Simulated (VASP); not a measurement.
# Si2Au (I4/mmm) in VASP: a series of runs

The runs below take Si2Au through single point, relaxation of cell and atoms, with PBE.

All numbers are computed with VASP 6.6.1; they aren't measurements. Logs are shortened: lines on timing, memory, paths and dates and some standing lists are left out, and cuts for length are marked.

## 1. The cell of the first run

It takes space group I4/mmm (No. 139, tetragonal). The conventional cell has a = 4.965 Å, b = 4.965 Å, c = 4.875 Å, α = 90.00°, β = 90.00°, γ = 90.00°. Within 3.2 Å of Si (site symmetry mmm) lie 2 Si at 2.44 Å and 2 Au at 2.48 Å. Within 3.3 Å of Au (site symmetry 4/mmm) lie 4 Si at 2.48 Å.

The cell was generated, and may not be a known phase.

## 2. Single point, PBE

INCAR

```
SYSTEM = Si2Au
ALGO     = Normal         ! electronic algorithm
EDIFF    = 1E-6           ! SCF threshold, eV
ENCUT    = 500            ! plane-wave cutoff, eV
GGA      = PE             ! functional
GGA_COMPAT= .False.      
ISIF     = 2              ! what is computed and relaxed
ISMEAR   = 0              ! smearing method
LASPH    = .True.         ! aspherical terms in the spheres
LCHARG   = .True.         ! write CHGCAR
LELF     = .True.         ! ELF
LREAL    = .False.        ! projectors in reciprocal space
LVHAR    = .True.       
LWAVE    = .False.        ! write WAVECAR
NBANDS   = 16             ! bands
NELM     = 120            ! most SCF steps
PREC     = Accurate       ! precision mode
SIGMA    = 0.2            ! smearing width, eV
```

KPOINTS

```
k-points
0
Gamma
  7 7 7
  0 0 0
```

POSCAR

```
Si2Au
1.0
   -2.4826463073      2.4826463073      2.4375999475
    2.4826463073     -2.4826463073      2.4375999475
    2.4826463073      2.4826463073     -2.4375999475
Si Au
2 1
Direct
    0.5000000000      0.0000000000      0.5000000000
    0.0000000000      0.5000000000      0.5000000000
    0.0000000000      0.0000000000      0.0000000000
```

Potentials or basis: VASP PAW PBE potentials, release 64 (Si, Au).

The run is started by

```sh
cat potpaw_PBE.64/Si/POTCAR potpaw_PBE.64/Au/POTCAR > POTCAR
mpirun -np 1 vasp_std > vasp.out
```

OUTCAR:

```text
SYSTEM = Si2Au
   EDIFF = 1E-6
   ENCUT = 500
   GGA = PE
   ISIF = 2
   ISMEAR = 0
   LASPH = .True.
   LREAL = .False.
   NELM = 120
   PREC = Accurate

 ion  position               nearest neighbor table
   1  0.500  0.000  0.500-   2 2.44   2 2.44   3 2.48   3 2.48
   2  0.000  0.500  0.500-   1 2.44   1 2.44   3 2.48   3 2.48
   3  0.000  0.000  0.000-   1 2.48   2 2.48   2 2.48   1 2.48

  LATTYP: Found a body centered tetragonal cell.
 ALAT       =     4.9652926146
 C/A-ratio  =     0.9818555065

  Lattice vectors:

 A1 = (  -2.4826463073,   2.4826463073,   2.4375999475)
 A2 = (   2.4826463073,  -2.4826463073,   2.4375999475)
 A3 = (   2.4826463073,   2.4826463073,  -2.4375999475)

Analysis of symmetry for initial positions (statically):
=====================================================================
 Subroutine PRICEL returns:
 Original cell was already a primitive cell.

 Routine SETGRP: Setting up the symmetry group for a
 body centered tetragonal supercell.

 Subroutine GETGRP returns: Found 16 space group operations
 (whereof 16 operations were pure point group operations)
 out of a pool of 16 trial point group operations.

The static configuration has the point symmetry D_4h.

Analysis of symmetry for dynamics (positions and initial velocities):
=====================================================================
 Subroutine PRICEL returns:
 Original cell was already a primitive cell.

 Routine SETGRP: Setting up the symmetry group for a
 body centered tetragonal supercell.

 Subroutine GETGRP returns: Found 16 space group operations
 (whereof 16 operations were pure point group operations)
 out of a pool of 16 trial point group operations.

The dynamic configuration has the point symmetry D_4h.

 Subroutine INISYM returns: Found 16 space group operations
 (whereof 16 operations are pure point group operations),
 and found     1 'primitive' translations

----------------------------------------------------------------------------------------

                                     Primitive cell

  volume of cell :      60.0969

  direct lattice vectors                    reciprocal lattice vectors
    -2.482646307  2.482646307  2.437599947     0.000000000  0.201398000  0.205119794
     2.482646307 -2.482646307  2.437599947     0.201398000  0.000000000  0.205119794
     2.482646307  2.482646307 -2.437599947     0.201398000  0.201398000  0.000000000

  length of vectors
     4.274220266  4.274220266  4.274220266     0.287463536  0.287463536  0.284819782

  position of ions in fractional coordinates (direct lattice)
     0.500000000  0.000000000  0.500000000
     0.000000000  0.500000000  0.500000000
     0.000000000  0.000000000  0.000000000

  ion indices of the primitive-cell ions
   primitive index   ion index
                 1           1
                 2           2
                 3           3

----------------------------------------------------------------------------------------

 KPOINTS: k-points

Automatic generation of k-mesh.
 Grid dimensions read from file:
 generate k-points for:    7    7    7

 Generating k-lattice:

  Cartesian coordinates                     Fractional coordinates (reciprocal lattice)
     0.000000000  0.028771143  0.029302828     0.142857143 -0.000000000  0.000000000
     0.028771143  0.000000000  0.029302828    -0.000000000  0.142857143  0.000000000
     0.028771143  0.028771143  0.000000000     0.000000000  0.000000000  0.142857143

  Length of vectors
     0.041066219  0.041066219  0.040688540

  Shift w.r.t. Gamma in fractional coordinates (k-lattice)
     0.000000000  0.000000000  0.000000000

 Subroutine IBZKPT returns following result:
 ===========================================

 Found     40 irreducible k-points:

 Following reciprocal coordinates:
            Coordinates               Weight
  0.000000  0.000000  0.000000      1.000000
  0.142857  0.000000  0.000000      8.000000
  0.285714  0.000000  0.000000      8.000000
  0.428571  0.000000  0.000000      8.000000
  0.142857  0.142857  0.000000      8.000000
  0.285714  0.142857 -0.000000     16.000000
[... 16 lines left out ...]
 -0.142857  0.285714  0.142857      8.000000
 -0.428571  0.428571  0.142857      8.000000
 [... further k-points ...]
   k-points           NKPTS =     40   k-points in BZ     NKDIM =     40   number of bands    NBANDS=     16
   number of dos      NEDOS =    301   number of ions     NIONS =      3
   total plane-waves  NPLWV =  32768
   dimension x,y,z NGX =    32 NGY =   32 NGZ =   32
   dimension x,y,z NGXF=    64 NGYF=   64 NGZF=   64
   ions per type =               2   1
   NGX,Y,Z   is equivalent  to a cutoff of  12.45, 12.45, 12.45 a.u.
   NGXF,Y,Z  is equivalent  to a cutoff of  24.89, 24.89, 24.89 a.u.
 SYSTEM =  Si2Au
   PREC   = accura    normal or accurate (medium, high low for compatibility)
   ISTART =      0    job   : 0-new  1-cont  2-samecut
   ICHARG =      2    charge: 1-file 2-atom 10-const
   ISPIN  =      1    spin polarized calculation?
   LNONCOLLINEAR =      F non collinear calculations
   LSORBIT =      F    spin-orbit coupling
   LASPH  =      T    aspherical Exc in radial PAW
   ENCUT  =  500.0 eV  36.75 Ry    6.06 a.u.   7.79  7.79  7.79*2*pi/ulx,y,z
   NELM   =    120;   NELMIN=  2; NELMDL= -5     # of ELM steps
   EDIFF  = 0.1E-05   stopping-criterion for ELM
   LREAL  =      F    real-space projection
   EDIFFG = 0.1E-04   stopping-criterion for IOM
   NSW    =      0    number of steps for IOM
   IBRION =     -1    ionic relax: 0-MD 1-quasi-New 2-CG
   NFREE  =      0    steps in history (QN), initial steepest desc. (CG)
   ISIF   =      2    stress and relaxation
   ISYM   =      2    0-nonsym 1-usesym 2-fastsym
   POTIM  = 0.5000    time-step for ionic-motion
   TEBEG  =    0.0;   TEEND  =   0.0 temperature during run
   PSTRESS=    0.0 pullay stress
   NELECT =      19.0000    total number of electrons
   NUPDOWN=      -1.0000    fix difference up-down
   EMIN   =  10.00;   EMAX   =-10.00  energy-range for DOS
   EFERMI =   0.00;   METHOD = LEGACY
   ISMEAR =     0;   SIGMA  =   0.20  broadening in eV -4-tet -1-fermi 0-gaus
   EFERMI_NEDOS =   21; number of points for ismear=-14 and -15
   IALGO  =     38    algorithm
   IMIX   =      4    mixing-type and parameters
     AMIX     =   0.40;   BMIX     =  1.00
     AMIX_MAG =   1.60;   BMIX_MAG =  1.00
  volume/ion in A,a.u.               =      20.03       135.18
  Fermi-wavevector in a.u.,A,eV,Ry     =   1.115258  2.107532 16.922930  1.243800
  Thomas-Fermi vector in A             =   2.251861
   LORBIT       =      0    0 simple, 1 ext, 2 COOP (PROOUT), +10 PAW based schemes
   GGA     = PE    functional components
   LHFCALC =     F    Hartree Fock is set to
   AEXX    =    0.0000 exact exchange contribution
   IVDW    =     0    specifies the selected vdW correction
   LEPSILON=     F    determine dielectric tensor
   LRPA    =     F    only Hartree local field effects (RPA)
 non-spin polarized calculation
 Gauss-broadening in eV      SIGMA  =   0.20
  energy-cutoff  :      500.00
  volume of cell :       60.10
 maximum number of plane-waves:      1536
   NGX = 15   NGY = 15   NGZ = 15

 number of electron      19.0000002 magnetization

 Free energy of the ion-electron system (eV)
  ---------------------------------------------------
  ext. energy  EPLUGINS =         0.00000000
  ---------------------------------------------------
  free energy    TOTEN  =       -12.66163970 eV

  energy without entropy =      -12.62615720  energy(sigma->0) =      -12.64389845

 E-fermi :   6.6975     XC(G=0): -10.2915

 val. band max:        6.6780261716   @ k =  -0.4286  -0.4286   0.1429
 cond. band min:       6.7030716991   @ k =  -0.2857   0.2857   0.1429
 fundamental gap:      0.0250455275
 Fermi energy:         6.6975409012

 k-point     1 :       0.0000    0.0000    0.0000
  band No.  band energies     occupation
      1      -4.9439      2.00000
      2      -0.0243      2.00000
      3       1.3201      2.00000
      4       1.7514      2.00000
      5       1.7514      2.00000
      6       2.1937      2.00000
[... 8 lines left out ...]
     15      12.5795      0.00000
     16      13.0034      0.00000

 k-point     2 :       0.1429    0.0000    0.0000
  band No.  band energies     occupation
      1      -4.7100      2.00000
      2      -0.2362      2.00000
      3       1.3064      2.00000
      4       1.6174      2.00000
      5       1.7718      2.00000
      6       2.1505      2.00000
[... 8 lines left out ...]
     15      13.1043      0.00000
     16      13.1680      0.00000

 k-point     3 :       0.2857    0.0000    0.0000
  band No.  band energies     occupation
      1      -4.0395      2.00000
      2      -0.7775      2.00000
      3       1.2023      2.00000
      4       1.2175      2.00000
      5       1.9128      2.00000
      6       1.9705      2.00000
[... 8 lines left out ...]
     15      13.2764      0.00000
     16      14.3598      0.00000

 k-point     4 :       0.4286    0.0000    0.0000
  band No.  band energies     occupation
      1      -3.1013      2.00000
      2      -1.5273      2.00000
      3       0.4409      2.00000
      4       1.1226      2.00000
      5       1.9017      2.00000
      6       2.0992      2.00000
[... 8 lines left out ...]
     15      14.0160      0.00000
     16      15.6027      0.00000

 k-point     5 :       0.1429    0.1429    0.0000
  band No.  band energies     occupation
      1      -4.2424      2.00000
      2      -0.7992      2.00000
      3       1.2746      2.00000
      4       1.4980      2.00000
      5       1.8684      2.00000
      6       2.1423      2.00000
[... 8 lines left out ...]
     15      13.1688      0.00000
     16      13.9233      0.00000

 k-point     6 :       0.2857    0.1429   -0.0000
  band No.  band energies     occupation
      1      -3.3671      2.00000
      2      -1.4740      2.00000
      3       1.0903      2.00000
      4       1.1631      2.00000
      5       1.9073      2.00000
      6       2.0629      2.00000
[... 8 lines left out ...]
     15      13.1664      0.00000
     16      15.0897      0.00000
[... 267 lines left out ...]
 k-point    21 :       0.4286    0.2857    0.1429
  band No.  band energies     occupation
      1      -2.7968      2.00000
      2      -0.5474      2.00000
      3       0.0845      2.00000
      4       0.4958      2.00000
      5       1.1012      2.00000
      6       2.3276      2.00000
[... 8 lines left out ...]
     15      14.4057      0.00000
     16      14.6010      0.00000

 k-point    22 :      -0.2857    0.2857    0.1429
  band No.  band energies     occupation
      1      -3.9110      2.00000
      2       0.1776      2.00000
      3       0.9791      2.00000
      4       1.0697      2.00000
      5       1.2243      2.00000
      6       2.0302      2.00000
[... 8 lines left out ...]
     15      13.5231      0.00000
     16      13.7859      0.00000

 k-point    23 :      -0.1429    0.2857    0.1429
  band No.  band energies     occupation
      1      -3.9092      2.00000
      2      -0.0518      2.00000
      3       0.6566      2.00000
      4       1.1979      2.00000
      5       1.5829      2.00000
      6       1.9650      2.00000
[... 8 lines left out ...]
     15      13.6974      0.00000
     16      13.9507      0.00000

 k-point    24 :      -0.4286    0.4286    0.1429
  band No.  band energies     occupation
      1      -3.1912      2.00000
      2      -0.1498      2.00000
      3       0.5787      2.00000
      4       0.8521      2.00000
      5       0.9786      2.00000
      6       2.2553      2.00000
[... 8 lines left out ...]
     15      13.9673      0.00000
     16      14.7409      0.00000

 [... further k-points ...]

------------------------ aborting loop because EDIFF is reached ----------------------------------------

  FORCE on cell =-STRESS in cart. coord.  units (eV):
  Direction    XX          YY          ZZ          XY          YZ          ZX
  --------------------------------------------------------------------------------------
  -------------------------------------------------------------------------------------
  Total       -0.0510355     -0.0510355     -0.1518141      0.0000000      0.0000000      0.0000000
  in kB       -1.3606008     -1.3606008     -4.0473487      0.0000000      0.0000000      0.0000000
  external PRESSURE =      -2.2561834 kB  Pullay stress =       0.0000000 kB

 VOLUME and BASIS-vectors are now :
 -----------------------------------------------------------------------------
  energy-cutoff  :      500.00
  volume of cell :       60.10
      direct lattice vectors                 reciprocal lattice vectors
    -2.482646307  2.482646307  2.437599947     0.000000000  0.201398000  0.205119794
     2.482646307 -2.482646307  2.437599947     0.201398000  0.000000000  0.205119794
     2.482646307  2.482646307 -2.437599947     0.201398000  0.201398000  0.000000000

 POSITION                                       TOTAL-FORCE (eV/Angst)
 -----------------------------------------------------------------------------------
      0.00000      2.48265      0.00000         0.000000     -0.000000     -0.000000
      2.48265      0.00000      0.00000        -0.000000     -0.000000      0.000000
      0.00000      0.00000      0.00000        -0.000000      0.000000      0.000000
 -----------------------------------------------------------------------------------
    total drift:                               -0.000000      0.000000      0.000000

  FREE ENERGIE OF THE ION-ELECTRON SYSTEM (eV)
  ---------------------------------------------------
  free  energy   TOTEN  =       -12.6616396974 eV

  energy  without entropy=      -12.6261572031  energy(sigma->0) =      -12.64389845
```

It took 38 s on 1 thread of Intel Xeon (Emerald Rapids), shared host; peak memory 0.19 GiB.

Results:

| Item | Value |
| --- | --- |
| Free energy | -12.6616 eV |
| Pressure | -0.2 GPa |
| Band gap on the k mesh | zero (an odd number of electrons rules out a gap without spin polarisation) |

Stress tensor (GPa, compression positive):
```
-0.14  0.00  0.00
 0.00 -0.14  0.00
 0.00  0.00 -0.40
```

Caveat: spin-orbit coupling is left out, which moves the levels of the heavy elements; an odd number of electrons without spin polarisation forces a metal; a magnetic or distorted state may lie lower.

(Continued in part 2 of 2.)

The gap in the log of VASP goes by the Fermi energy; the results here count the filled bands.